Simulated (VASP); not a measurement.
# WC (P-6m2) in VASP: single point with LDA

Aim: the single point of WC with LDA.

Program: VASP 6.6.1. These are calculated values, not measurements. Logs are shortened: lines on timing, memory, paths and dates and some standing lists are left out, and cuts for length are marked.

## (1) The cell of the first run

The structure is hexagonal, space group P-6m2 (No. 187). The conventional cell has a = 2.907 Å, b = 2.907 Å, c = 2.837 Å, α = 90.00°, β = 90.00°, γ = 120.00°. Within 3.0 Å of W (site symmetry -6m2) lie 6 C at 2.20 Å and 8 W at 2.84 to 2.91 Å. C (site symmetry -6m2) has 6 W at 2.20 Å and 8 C at 2.84 to 2.91 Å within 3.0 Å.

## (2) Single point, LDA

INCAR

```
SYSTEM = WC
PREC = Accurate
ENCUT = 1300
EDIFF = 1E-6
ISMEAR = -1
SIGMA = 0.1
LREAL = .False.
LASPH = .True.
NELM = 120
ALGO = Normal
ISIF = 2
LWAVE = .False.
LCHARG = .True.
GGA = CA
LELF = .True.
LVHAR = .True.
NBANDS = 16
GGA_COMPAT = .False.
```

KPOINTS

```
Automatic mesh
0
Gamma
  9 9 8
  0 0 0
```

POSCAR

```
WC
1.0
    2.9065000000      0.0000000000      0.0000000000
   -1.4532500000      2.5171030000      0.0000000000
    0.0000000000      0.0000000000      2.8366000000
W C
1 1
Direct
    0.0000000000      0.0000000000      0.0000000000
    0.6666670000      0.3333330000      0.5000000000
```

Potentials or basis: VASP PAW LDA potentials, release 64 (W_sv, C_h).

The run is started by

```console
cat potpaw_LDA.64/W_sv/POTCAR potpaw_LDA.64/C_h/POTCAR > POTCAR
mpirun -np 1 vasp_std > vasp.out
```

OUTCAR:

```text
SYSTEM = WC
   PREC = Accurate
   ENCUT = 1300
   EDIFF = 1E-6
   ISMEAR = -1
   LREAL = .False.
   LASPH = .True.
   NELM = 120
   ISIF = 2
   GGA = CA

 ion  position               nearest neighbor table
   1  0.000  0.000  0.000-   2 2.20   2 2.20   2 2.20   2 2.20   2 2.20   2 2.20
   2  0.667  0.333  0.500-   1 2.20   1 2.20   1 2.20   1 2.20   1 2.20   1 2.20

  LATTYP: Found a hexagonal cell.
 ALAT       =     2.9065000000
 C/A-ratio  =     0.9759504559

  Lattice vectors:

 A1 = (   2.9065000000,   0.0000000000,   0.0000000000)
 A2 = (  -1.4532500000,   2.5171030000,   0.0000000000)
 A3 = (   0.0000000000,   0.0000000000,   2.8366000000)

Analysis of symmetry for initial positions (statically):
=====================================================================
 Subroutine PRICEL returns:
 Original cell was already a primitive cell.

 Routine SETGRP: Setting up the symmetry group for a
 hexagonal supercell.

 Subroutine GETGRP returns: Found 12 space group operations
 (whereof 12 operations were pure point group operations)
 out of a pool of 24 trial point group operations.

The static configuration has the point symmetry D_3h.

Analysis of symmetry for dynamics (positions and initial velocities):
=====================================================================
 Subroutine PRICEL returns:
 Original cell was already a primitive cell.

 Routine SETGRP: Setting up the symmetry group for a
 hexagonal supercell.

 Subroutine GETGRP returns: Found 12 space group operations
 (whereof 12 operations were pure point group operations)
 out of a pool of 24 trial point group operations.

The dynamic configuration has the point symmetry D_3h.

 Subroutine INISYM returns: Found 12 space group operations
 (whereof 12 operations are pure point group operations),
 and found     1 'primitive' translations

----------------------------------------------------------------------------------------

                                     Primitive cell

  volume of cell :      20.7525

  direct lattice vectors                    reciprocal lattice vectors
     2.906500000  0.000000000  0.000000000     0.344056425  0.198641057  0.000000000
    -1.453250000  2.517103000  0.000000000     0.000000000  0.397282114  0.000000000
     0.000000000  0.000000000  2.836600000     0.000000000  0.000000000  0.352534725

  length of vectors
     2.906500000  2.906500142  2.836600000     0.397282133  0.397282114  0.352534725

  position of ions in fractional coordinates (direct lattice)
     0.000000000  0.000000000  0.000000000
     0.666667000  0.333333000  0.500000000

  ion indices of the primitive-cell ions
   primitive index   ion index
                 1           1
                 2           2

----------------------------------------------------------------------------------------

 KPOINTS: Automatic mesh

Automatic generation of k-mesh.
 Grid dimensions read from file:
 generate k-points for:    9    9    8

 Generating k-lattice:

  Cartesian coordinates                     Fractional coordinates (reciprocal lattice)
     0.038228492  0.022071229  0.000000000     0.111111111  0.000000000  0.000000000
     0.000000000  0.044142457  0.000000000     0.000000000  0.111111111  0.000000000
     0.000000000  0.000000000  0.044066841     0.000000000  0.000000000  0.125000000

  Length of vectors
     0.044142459  0.044142457  0.044066841

  Shift w.r.t. Gamma in fractional coordinates (k-lattice)
     0.000000000  0.000000000  0.000000000

 Subroutine IBZKPT returns following result:
 ===========================================

 Found     60 irreducible k-points:

 Following reciprocal coordinates:
            Coordinates               Weight
  0.000000  0.000000  0.000000      1.000000
  0.111111 -0.000000  0.000000      6.000000
  0.222222  0.000000  0.000000      6.000000
  0.333333  0.000000  0.000000      6.000000
  0.444444  0.000000  0.000000      6.000000
  0.111111  0.111111  0.000000      6.000000
[... 16 lines left out ...]
  0.333333  0.222222  0.125000     24.000000
  0.333333  0.333333  0.125000      4.000000
 [... further k-points ...]
   k-points           NKPTS =     60   k-points in BZ     NKDIM =     60   number of bands    NBANDS=     16
   number of dos      NEDOS =    301   number of ions     NIONS =      2
   total plane-waves  NPLWV =  46656
   dimension x,y,z NGX =    36 NGY =   36 NGZ =   36
   dimension x,y,z NGXF=    72 NGYF=   72 NGZF=   72
   ions per type =               1   1
   NGX,Y,Z   is equivalent  to a cutoff of  20.59, 20.59, 21.10 a.u.
   NGXF,Y,Z  is equivalent  to a cutoff of  41.18, 41.18, 42.20 a.u.
 SYSTEM =  WC
   PREC   = accura    normal or accurate (medium, high low for compatibility)
   ISTART =      0    job   : 0-new  1-cont  2-samecut
   ICHARG =      2    charge: 1-file 2-atom 10-const
   ISPIN  =      1    spin polarized calculation?
   LNONCOLLINEAR =      F non collinear calculations
   LSORBIT =      F    spin-orbit coupling
   LASPH  =      T    aspherical Exc in radial PAW
   ENCUT  = 1300.0 eV  95.55 Ry    9.77 a.u.   8.54  8.54  8.34*2*pi/ulx,y,z
   NELM   =    120;   NELMIN=  2; NELMDL= -5     # of ELM steps
   EDIFF  = 0.1E-05   stopping-criterion for ELM
   LREAL  =      F    real-space projection
   EDIFFG = 0.1E-04   stopping-criterion for IOM
   NSW    =      0    number of steps for IOM
   IBRION =     -1    ionic relax: 0-MD 1-quasi-New 2-CG
   NFREE  =      0    steps in history (QN), initial steepest desc. (CG)
   ISIF   =      2    stress and relaxation
   ISYM   =      2    0-nonsym 1-usesym 2-fastsym
   POTIM  = 0.5000    time-step for ionic-motion
   TEBEG  =    0.0;   TEEND  =   0.0 temperature during run
   PSTRESS=    0.0 pullay stress
   NELECT =      18.0000    total number of electrons
   NUPDOWN=      -1.0000    fix difference up-down
   EMIN   =  10.00;   EMAX   =-10.00  energy-range for DOS
   EFERMI =   0.00;   METHOD = LEGACY
   ISMEAR =    -1;   SIGMA  =   0.10  broadening in eV -4-tet -1-fermi 0-gaus
   EFERMI_NEDOS =   21; number of points for ismear=-14 and -15
   IALGO  =     38    algorithm
   IMIX   =      4    mixing-type and parameters
     AMIX     =   0.40;   BMIX     =  1.00
     AMIX_MAG =   1.60;   BMIX_MAG =  1.00
  volume/ion in A,a.u.               =      10.38        70.02
  Fermi-wavevector in a.u.,A,eV,Ry     =   1.561262  2.950358 33.164743  2.437540
  Thomas-Fermi vector in A             =   2.664353
   LORBIT       =      0    0 simple, 1 ext, 2 COOP (PROOUT), +10 PAW based schemes
   GGA     = CA    functional components
   LHFCALC =     F    Hartree Fock is set to
   AEXX    =    0.0000 exact exchange contribution
   IVDW    =     0    specifies the selected vdW correction
   LEPSILON=     F    determine dielectric tensor
   LRPA    =     F    only Hartree local field effects (RPA)
 non-spin polarized calculation
  energy-cutoff  :     1300.00
  volume of cell :       20.75
 maximum number of plane-waves:      2242
 NGX is ok and might be reduce to    36

 number of electron      18.0000000 magnetization

 Free energy of the ion-electron system (eV)
  ---------------------------------------------------
  ext. energy  EPLUGINS =         0.00000000
  ---------------------------------------------------
  free energy    TOTEN  =       -24.70501637 eV

  energy without entropy =      -24.69448563  energy(sigma->0) =      -24.69975100

 E-fermi :  11.3349     XC(G=0): -14.0203

 val. band max:       11.3217311508   @ k =   0.3333   0.2222   0.0000
 cond. band min:      11.3597475913   @ k =   0.4444   0.0000   0.5000
 fundamental gap:      0.0380164405
 Fermi energy:        11.3349026443

 k-point     1 :       0.0000    0.0000    0.0000
  band No.  band energies     occupation
      1     -62.2391      2.00000
      2     -26.4900      2.00000
      3     -26.3740      2.00000
      4     -26.3740      2.00000
      5      -2.9838      2.00000
      6       6.9748      2.00000
[... 8 lines left out ...]
     15      25.6914      0.00000
     16      28.0642      0.00000

 k-point     2 :       0.1111   -0.0000    0.0000
  band No.  band energies     occupation
      1     -62.2320      2.00000
      2     -26.4768      2.00000
      3     -26.4761      2.00000
      4     -26.3972      2.00000
      5      -2.6612      2.00000
      6       6.9821      2.00000
[... 8 lines left out ...]
     15      25.1675      0.00000
     16      28.7271      0.00000

 k-point     3 :       0.2222    0.0000    0.0000
  band No.  band energies     occupation
      1     -62.2142      2.00000
      2     -26.7281      2.00000
      3     -26.4553      2.00000
      4     -26.4432      2.00000
      5      -1.7934      2.00000
      6       6.0851      2.00000
[... 8 lines left out ...]
     15      25.1275      0.00000
     16      29.6298      0.00000

 k-point     4 :       0.3333    0.0000    0.0000
  band No.  band energies     occupation
      1     -62.1939      2.00000
      2     -27.0039      2.00000
      3     -26.5206      2.00000
      4     -26.4048      2.00000
      5      -0.6622      2.00000
      6       5.0643      2.00000
[... 8 lines left out ...]
     15      26.2267      0.00000
     16      28.0377      0.00000
[... 324 lines left out ...]
 k-point    22 :       0.2222    0.2222    0.1250
  band No.  band energies     occupation
      1     -62.1790      2.00000
      2     -27.0022      2.00000
      3     -26.6492      2.00000
      4     -26.4949      2.00000
      5       0.1068      2.00000
      6       5.1926      2.00000
[... 8 lines left out ...]
     15      25.6572      0.00000
     16      27.8350      0.00000

 k-point    23 :       0.3333    0.2222    0.1250
  band No.  band energies     occupation
      1     -62.1688      2.00000
      2     -27.0633      2.00000
      3     -26.7567      2.00000
      4     -26.4740      2.00000
      5       0.8142      2.00000
      6       4.9374      2.00000
[... 8 lines left out ...]
     15      25.3676      0.00000
     16      28.2154      0.00000

 k-point    24 :       0.3333    0.3333    0.1250
  band No.  band energies     occupation
      1     -62.1653      2.00000
      2     -26.9677      2.00000
      3     -26.9137      2.00000
      4     -26.4668      2.00000
      5       1.0930      2.00000
      6       5.3476      2.00000
[... 8 lines left out ...]
     15      26.3613      0.00000
     16      27.1532      0.00000

 [... further k-points ...]

------------------------ aborting loop because EDIFF is reached ----------------------------------------

  FORCE on cell =-STRESS in cart. coord.  units (eV):
  Direction    XX          YY          ZZ          XY          YZ          ZX
  --------------------------------------------------------------------------------------
  -------------------------------------------------------------------------------------
  Total       -0.8510247     -0.8510248     -1.1795404      0.0000000      0.0000000      0.0000000
  in kB      -65.7027162    -65.7027248    -91.0655262      0.0000000      0.0000000      0.0000000
  external PRESSURE =     -74.1569891 kB  Pullay stress =       0.0000000 kB

 VOLUME and BASIS-vectors are now :
 -----------------------------------------------------------------------------
  energy-cutoff  :     1300.00
  volume of cell :       20.75
      direct lattice vectors                 reciprocal lattice vectors
     2.906500000  0.000000000  0.000000000     0.344056425  0.198641057  0.000000000
    -1.453250000  2.517103000  0.000000000     0.000000000  0.397282114  0.000000000
     0.000000000  0.000000000  2.836600000     0.000000000  0.000000000  0.352534725

 POSITION                                       TOTAL-FORCE (eV/Angst)
 -----------------------------------------------------------------------------------
      0.00000      0.00000      0.00000        -0.000000      0.000000      0.000000
      1.45325      0.83903      1.41830         0.000000      0.000000      0.000000
 -----------------------------------------------------------------------------------
    total drift:                               -0.000464      0.000268      0.000000

  FREE ENERGIE OF THE ION-ELECTRON SYSTEM (eV)
  ---------------------------------------------------
  free  energy   TOTEN  =       -24.7050163695 eV

  energy  without entropy=      -24.6944856301  energy(sigma->0) =      -24.69975100
```

Wall time 59 s (1 thread of AMD EPYC 7R13 (Zen 3), shared host); peak memory 0.21 GiB.

What came out:

```
Free energy            : -24.7050 eV
Pressure               : -7.4 GPa
Band gap on the k mesh : zero (bands 9 and 10 overlap by 1.21 eV)
```

Caveat: the cell stands under tension; spin-orbit coupling is left out, which moves the levels of the heavy elements.

The gap in the log of VASP goes by the Fermi energy; the results here count the filled bands.